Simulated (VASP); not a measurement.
# W (a cell with a defect) in VASP: notebook

Runs on W (a cell with a defect). Level: PBE. Tasks: single point.

Everything below comes from runs of VASP 6.6.1. Logs are shortened: lines on timing, memory, paths and dates and some standing lists are left out, and cuts for length are marked.

## Step 1: The cell of the first run

The cell holds a defect, 15 atoms: a = 6.320 Å, b = 6.320 Å, c = 6.320 Å, α = 90.00°, β = 90.00°, γ = 90.00°.

## Step 2: Single point, PBE

Contents of INCAR:

```
PREC = Accurate
ENCUT = 400
EDIFF = 1E-6
ISMEAR = 0
SIGMA = 0.15
LREAL = F
LASPH = T
NELM = 120
ALGO = Normal
ISIF = 2
LWAVE = F
LCHARG = T
GGA = PE
LELF = T
LVHAR = T
NBANDS = 118
GGA_COMPAT = F
```

Contents of KPOINTS:

```
Automatic mesh
0
Gamma
  3 3 3
```

Contents of POSCAR:

```
W
1.0
    6.3200000000      0.0000000000      0.0000000000
    0.0000000000      6.3200000000      0.0000000000
    0.0000000000      0.0000000000      6.3200000000
W
15
Direct
   -0.2475762658      0.2475762658     -0.2475762658
    0.5000000000      0.0000000000      0.0000000000
    0.0000000000      0.5000000000      0.0000000000
    0.0000000000      0.0000000000      0.5000000000
    0.2475762658      0.2475762658      0.2475762658
    0.5000000000      0.5000000000      0.0000000000
    0.5000000000      0.0000000000      0.5000000000
    0.7524237342      0.2475762658      0.2475762658
    0.0000000000      0.5000000000      0.5000000000
    0.2475762658      0.7524237342      0.2475762658
    0.2475762658      0.2475762658      0.7524237342
    0.5000000000      0.5000000000      0.5000000000
    0.7524237342      0.7524237342      0.2475762658
    0.2475762658      0.7524237342      0.7524237342
    0.7524237342      0.7524237342      0.7524237342
```

Potentials or basis: VASP PAW PBE potentials, release 64 (W_sv).

Command:

```bash
> cat potpaw_PBE.64/W_sv/POTCAR > POTCAR
> mpirun -np 1 vasp_std > vasp.out
```

OUTCAR:

```text
PREC = Accurate
   ENCUT = 400
   EDIFF = 1E-6
   ISMEAR = 0
   LREAL = F
   LASPH = T
   NELM = 120
   ISIF = 2
   GGA = PE

 ion  position               nearest neighbor table
   1  0.752  0.248  0.752-   2 2.73   3 2.73   4 2.73   6 2.75   7 2.75   9 2.75  12 2.76  11 3.13
                             8 3.13  15 3.13  15 3.19   8 3.19  11 3.19
   2  0.500  0.000  0.000-   1 2.73   5 2.73   8 2.73  10 2.73  11 2.73  13 2.73  14 2.73  15 2.73
                             6 3.16   7 3.16   7 3.16   6 3.16
   3  0.000  0.500  0.000-   1 2.73   5 2.73   8 2.73  10 2.73  11 2.73  13 2.73  14 2.73  15 2.73
                             9 3.16   6 3.16   9 3.16   6 3.16
   4  0.000  0.000  0.500-   1 2.73   5 2.73   8 2.73  10 2.73  11 2.73  13 2.73  14 2.73  15 2.73
                             9 3.16   7 3.16   9 3.16   7 3.16
   5  0.248  0.248  0.248-   2 2.73   3 2.73   4 2.73   6 2.75   7 2.75   9 2.75  12 2.76  10 3.13
                            11 3.13   8 3.13  10 3.19  11 3.19   8 3.19
   6  0.500  0.500  0.000-   1 2.75   5 2.75   8 2.75  10 2.75  11 2.75  13 2.75  14 2.75  15 2.75
                             2 3.16   3 3.16  12 3.16  12 3.16   2 3.16   3 3.16
   7  0.500  0.000  0.500-   1 2.75   5 2.75   8 2.75  10 2.75  11 2.75  13 2.75  14 2.75  15 2.75
                             2 3.16   4 3.16  12 3.16   2 3.16  12 3.16   4 3.16
   8  0.752  0.248  0.248-   2 2.73   3 2.73   4 2.73   6 2.75   7 2.75   9 2.75  12 2.76   1 3.13
                             5 3.13  13 3.13  13 3.19   1 3.19   5 3.19
   9  0.000  0.500  0.500-   1 2.75   5 2.75   8 2.75  10 2.75  11 2.75  13 2.75  14 2.75  15 2.75
                             3 3.16   4 3.16  12 3.16   3 3.16   4 3.16  12 3.16
  10  0.248  0.752  0.248-   2 2.73   3 2.73   4 2.73   6 2.75   7 2.75   9 2.75  12 2.76   5 3.13
                            13 3.13  14 3.13  13 3.19  14 3.19   5 3.19
  11  0.248  0.248  0.752-   2 2.73   3 2.73   4 2.73   6 2.75   7 2.75   9 2.75  12 2.76   1 3.13
                             5 3.13  14 3.13   1 3.19  14 3.19   5 3.19
  12  0.500  0.500  0.500-   1 2.76   5 2.76   8 2.76  10 2.76  11 2.76  13 2.76  14 2.76  15 2.76
                             9 3.16   7 3.16   6 3.16   6 3.16   7 3.16   9 3.16
  13  0.752  0.752  0.248-   2 2.73   3 2.73   4 2.73   6 2.75   7 2.75   9 2.75  12 2.76  10 3.13
                             8 3.13  15 3.13  15 3.19   8 3.19  10 3.19
  14  0.248  0.752  0.752-   2 2.73   3 2.73   4 2.73   6 2.75   7 2.75   9 2.75  12 2.76  11 3.13
                            10 3.13  15 3.13  15 3.19  10 3.19  11 3.19
  15  0.752  0.752  0.752-   2 2.73   3 2.73   4 2.73   6 2.75   7 2.75   9 2.75  12 2.76   1 3.13
                            13 3.13  14 3.13  13 3.19   1 3.19  14 3.19

  LATTYP: Found a simple cubic cell.
 ALAT       =     6.3200000000

  Lattice vectors:

 A1 = (   6.3200000000,   0.0000000000,   0.0000000000)
 A2 = (   0.0000000000,   6.3200000000,   0.0000000000)
 A3 = (   0.0000000000,   0.0000000000,   6.3200000000)

Analysis of symmetry for initial positions (statically):
=====================================================================
 Subroutine PRICEL returns:
 Original cell was already a primitive cell.

 Routine SETGRP: Setting up the symmetry group for a
 simple cubic supercell.

 Subroutine GETGRP returns: Found 48 space group operations
 (whereof 48 operations were pure point group operations)
 out of a pool of 48 trial point group operations.

The static configuration has the point symmetry O_h .

Analysis of symmetry for dynamics (positions and initial velocities):
=====================================================================
 Subroutine PRICEL returns:
 Original cell was already a primitive cell.

 Routine SETGRP: Setting up the symmetry group for a
 simple cubic supercell.

 Subroutine GETGRP returns: Found 48 space group operations
 (whereof 48 operations were pure point group operations)
 out of a pool of 48 trial point group operations.

The dynamic configuration has the point symmetry O_h .

 Subroutine INISYM returns: Found 48 space group operations
 (whereof 48 operations are pure point group operations),
 and found     1 'primitive' translations

----------------------------------------------------------------------------------------

                                     Primitive cell

  volume of cell :     252.4360

  direct lattice vectors                    reciprocal lattice vectors
     6.320000000  0.000000000  0.000000000     0.158227848  0.000000000  0.000000000
     0.000000000  6.320000000  0.000000000     0.000000000  0.158227848  0.000000000
     0.000000000  0.000000000  6.320000000     0.000000000  0.000000000  0.158227848

  length of vectors
     6.320000000  6.320000000  6.320000000     0.158227848  0.158227848  0.158227848

  position of ions in fractional coordinates (direct lattice)
     0.752423734  0.247576266  0.752423734
     0.500000000  0.000000000  0.000000000
     0.000000000  0.500000000  0.000000000
     0.000000000  0.000000000  0.500000000
     0.247576266  0.247576266  0.247576266
     0.500000000  0.500000000  0.000000000
     0.500000000  0.000000000  0.500000000
     0.752423734  0.247576266  0.247576266
     0.000000000  0.500000000  0.500000000
     0.247576266  0.752423734  0.247576266
     0.247576266  0.247576266  0.752423734
     0.500000000  0.500000000  0.500000000
     0.752423734  0.752423734  0.247576266
     0.247576266  0.752423734  0.752423734
     0.752423734  0.752423734  0.752423734

  ion indices of the primitive-cell ions
   primitive index   ion index
                 1           1
                 2           2
                 3           3
                 4           4
                 5           5
                 6           6
                 7           7
                 8           8
                 9           9
                10          10
                11          11
                12          12
                13          13
                14          14
                15          15

----------------------------------------------------------------------------------------

 KPOINTS: Automatic mesh

Automatic generation of k-mesh.
 Grid dimensions read from file:
 generate k-points for:    3    3    3

 Generating k-lattice:

  Cartesian coordinates                     Fractional coordinates (reciprocal lattice)
     0.052742616  0.000000000  0.000000000     0.333333333  0.000000000  0.000000000
     0.000000000  0.052742616  0.000000000     0.000000000  0.333333333  0.000000000
     0.000000000  0.000000000  0.052742616     0.000000000  0.000000000  0.333333333

  Length of vectors
     0.052742616  0.052742616  0.052742616

  Shift w.r.t. Gamma in fractional coordinates (k-lattice)
     0.000000000  0.000000000  0.000000000

 Subroutine IBZKPT returns following result:
 ===========================================

 Found      4 irreducible k-points:

 Following reciprocal coordinates:
            Coordinates               Weight
  0.000000  0.000000  0.000000      1.000000
  0.333333  0.000000  0.000000      6.000000
  0.333333  0.333333  0.000000     12.000000
  0.333333  0.333333  0.333333      8.000000
   k-points           NKPTS =      4   k-points in BZ     NKDIM =      4   number of bands    NBANDS=    118
   number of dos      NEDOS =    301   number of ions     NIONS =     15
   total plane-waves  NPLWV =  74088
   dimension x,y,z NGX =    42 NGY =   42 NGZ =   42
   dimension x,y,z NGXF=    84 NGYF=   84 NGZF=   84
   ions per type =              15
   NGX,Y,Z   is equivalent  to a cutoff of  11.05, 11.05, 11.05 a.u.
   NGXF,Y,Z  is equivalent  to a cutoff of  22.10, 22.10, 22.10 a.u.
 SYSTEM =  unknown system
   PREC   = accura    normal or accurate (medium, high low for compatibility)
   ISTART =      0    job   : 0-new  1-cont  2-samecut
   ICHARG =      2    charge: 1-file 2-atom 10-const
   ISPIN  =      1    spin polarized calculation?
   LNONCOLLINEAR =      F non collinear calculations
   LSORBIT =      F    spin-orbit coupling
   LASPH  =      T    aspherical Exc in radial PAW
   ENCUT  =  400.0 eV  29.40 Ry    5.42 a.u.  10.31 10.31 10.31*2*pi/ulx,y,z
   NELM   =    120;   NELMIN=  2; NELMDL= -5     # of ELM steps
   EDIFF  = 0.1E-05   stopping-criterion for ELM
   LREAL  =      F    real-space projection
   EDIFFG = 0.1E-04   stopping-criterion for IOM
   NSW    =      0    number of steps for IOM
   IBRION =     -1    ionic relax: 0-MD 1-quasi-New 2-CG
   NFREE  =      0    steps in history (QN), initial steepest desc. (CG)
   ISIF   =      2    stress and relaxation
   ISYM   =      2    0-nonsym 1-usesym 2-fastsym
   POTIM  = 0.5000    time-step for ionic-motion
   TEBEG  =    0.0;   TEEND  =   0.0 temperature during run
   PSTRESS=    0.0 pullay stress
   NELECT =     210.0000    total number of electrons
   NUPDOWN=      -1.0000    fix difference up-down
   EMIN   =  10.00;   EMAX   =-10.00  energy-range for DOS
   EFERMI =   0.00;   METHOD = LEGACY
   ISMEAR =     0;   SIGMA  =   0.15  broadening in eV -4-tet -1-fermi 0-gaus
   EFERMI_NEDOS =   21; number of points for ismear=-14 and -15
   IALGO  =     38    algorithm
   IMIX   =      4    mixing-type and parameters
     AMIX     =   0.40;   BMIX     =  1.00
     AMIX_MAG =   1.60;   BMIX_MAG =  1.00
  volume/ion in A,a.u.               =      16.83       113.57
  Fermi-wavevector in a.u.,A,eV,Ry     =   1.539681  2.909576 32.254225  2.370619
  Thomas-Fermi vector in A             =   2.645875
   LORBIT       =      0    0 simple, 1 ext, 2 COOP (PROOUT), +10 PAW based schemes
   GGA     = PE    functional components
   LHFCALC =     F    Hartree Fock is set to
   AEXX    =    0.0000 exact exchange contribution
   IVDW    =     0    specifies the selected vdW correction
   LEPSILON=     F    determine dielectric tensor
   LRPA    =     F    only Hartree local field effects (RPA)
 non-spin polarized calculation
 Gauss-broadening in eV      SIGMA  =   0.15
  energy-cutoff  :      400.00
  volume of cell :      252.44
 maximum number of plane-waves:      4625
 NGX is ok and might be reduce to    42

 number of electron     209.9999957 magnetization

 Free energy of the ion-electron system (eV)
  ---------------------------------------------------
  ext. energy  EPLUGINS =         0.00000000
  ---------------------------------------------------
  free energy    TOTEN  =      -190.88531843 eV

  energy without entropy =     -190.72914397  energy(sigma->0) =     -190.80723120

 E-fermi :  10.2435     XC(G=0): -13.2205

 val. band max:       10.1883110230   @ k =   0.0000   0.0000   0.0000
 cond. band min:      10.2505847700   @ k =   0.3333   0.3333   0.0000
 fundamental gap:      0.0622737470
 Fermi energy:        10.2435215693

 k-point     1 :       0.0000    0.0000    0.0000
  band No.  band energies     occupation
      1     -63.6475      2.00000
      2     -63.5716      2.00000
      3     -63.5716      2.00000
      4     -63.5716      2.00000
      5     -63.5624      2.00000
      6     -63.5624      2.00000
[... 109 lines left out ...]
    116      11.9343      0.00000
    117      12.2129      0.00000

 k-point     2 :       0.3333    0.0000    0.0000
  band No.  band energies     occupation
      1     -63.6341      2.00000
      2     -63.5967      2.00000
      3     -63.5693      2.00000
      4     -63.5693      2.00000
      5     -63.5646      2.00000
      6     -63.5646      2.00000
[... 109 lines left out ...]
    116      12.0191      0.00000
    117      12.4084      0.00000

 k-point     3 :       0.3333    0.3333    0.0000
  band No.  band energies     occupation
      1     -63.6222      2.00000
      2     -63.5943      2.00000
      3     -63.5864      2.00000
      4     -63.5724      2.00000
      5     -63.5671      2.00000
      6     -63.5624      2.00000
[... 109 lines left out ...]
    116      12.0910      0.00000
    117      12.2285      0.00000

 k-point     4 :       0.3333    0.3333    0.3333
  band No.  band energies     occupation
      1     -63.6120      2.00000
      2     -63.5888      2.00000
      3     -63.5888      2.00000
      4     -63.5758      2.00000
      5     -63.5696      2.00000
      6     -63.5696      2.00000
[... 109 lines left out ...]
    116      12.6301      0.00000
    117      12.6324      0.00000
 [bands above 117 left out]

------------------------ aborting loop because EDIFF is reached ----------------------------------------

  FORCE on cell =-STRESS in cart. coord.  units (eV):
  Direction    XX          YY          ZZ          XY          YZ          ZX
  --------------------------------------------------------------------------------------
  -------------------------------------------------------------------------------------
  Total       -0.0769949     -0.0769949     -0.0769949      0.0000000      0.0000000     -0.0000000
  in kB       -0.4886763     -0.4886763     -0.4886763      0.0000000      0.0000000     -0.0000000
  external PRESSURE =      -0.4886763 kB  Pullay stress =       0.0000000 kB

 VOLUME and BASIS-vectors are now :
 -----------------------------------------------------------------------------
  energy-cutoff  :      400.00
  volume of cell :      252.44
      direct lattice vectors                 reciprocal lattice vectors
     6.320000000  0.000000000  0.000000000     0.158227848  0.000000000  0.000000000
     0.000000000  6.320000000  0.000000000     0.000000000  0.158227848  0.000000000
     0.000000000  0.000000000  6.320000000     0.000000000  0.000000000  0.158227848

 POSITION                                       TOTAL-FORCE (eV/Angst)
 -----------------------------------------------------------------------------------
      4.75532      1.56468      4.75532         0.012325     -0.012325      0.012325
      3.16000      0.00000      0.00000         0.000000      0.000000      0.000000
      0.00000      3.16000      0.00000         0.000000      0.000000      0.000000
      0.00000      0.00000      3.16000         0.000000      0.000000      0.000000
      1.56468      1.56468      1.56468        -0.012325     -0.012325     -0.012325
      3.16000      3.16000      0.00000         0.000000      0.000000      0.000000
      3.16000      0.00000      3.16000         0.000000      0.000000      0.000000
      4.75532      1.56468      1.56468         0.012325     -0.012325     -0.012325
      0.00000      3.16000      3.16000         0.000000      0.000000      0.000000
      1.56468      4.75532      1.56468        -0.012325      0.012325     -0.012325
      1.56468      1.56468      4.75532        -0.012325     -0.012325      0.012325
      3.16000      3.16000      3.16000         0.000000      0.000000      0.000000
      4.75532      4.75532      1.56468         0.012325      0.012325     -0.012325
      1.56468      4.75532      4.75532        -0.012325      0.012325      0.012325
      4.75532      4.75532      4.75532         0.012325      0.012325      0.012325
 -----------------------------------------------------------------------------------
    total drift:                               -0.000000      0.000000     -0.000000

  FREE ENERGIE OF THE ION-ELECTRON SYSTEM (eV)
  ---------------------------------------------------
  free  energy   TOTEN  =      -190.8853184339 eV

  energy  without entropy=     -190.7291439724  energy(sigma->0) =     -190.80723120
```

Wall time 2.3 min (1 thread of Intel Xeon (Emerald Rapids), shared host); peak memory 0.28 GiB.

Results:

- Free energy: -190.8853 eV
- Pressure: 0.0 GPa
- Largest force: 0.021 eV/Å
- Band gap on the k mesh: zero (bands 105 and 106 overlap by 0.01 eV)

Forces in eV/Å, atoms in the order of the input:
```
W    0.012 -0.012  0.012
W    0.000  0.000  0.000
W    0.000  0.000  0.000
W    0.000  0.000  0.000
W   -0.012 -0.012 -0.012
W    0.000  0.000  0.000
W    0.000  0.000  0.000
W    0.012 -0.012 -0.012
W    0.000  0.000  0.000
W   -0.012  0.012 -0.012
W   -0.012 -0.012  0.012
W    0.000  0.000  0.000
W    0.012  0.012 -0.012
W   -0.012  0.012  0.012
W    0.012  0.012  0.012
```

Levels at points of the mesh, in eV from the Fermi level:
```csv
k point,band 102,band 103,band 104,band 105,band 106,band 107,band 108,band 109
"(0.00, 0.00, 0.00)",-0.15,-0.06,-0.06,-0.06,1.06,1.06,1.06,1.12
```

Caveat: spin-orbit coupling is left out, which moves the levels of the heavy elements.

(Part 1 of 2 ends here.)

The gap in the log of VASP goes by the Fermi energy; the results here count the filled bands.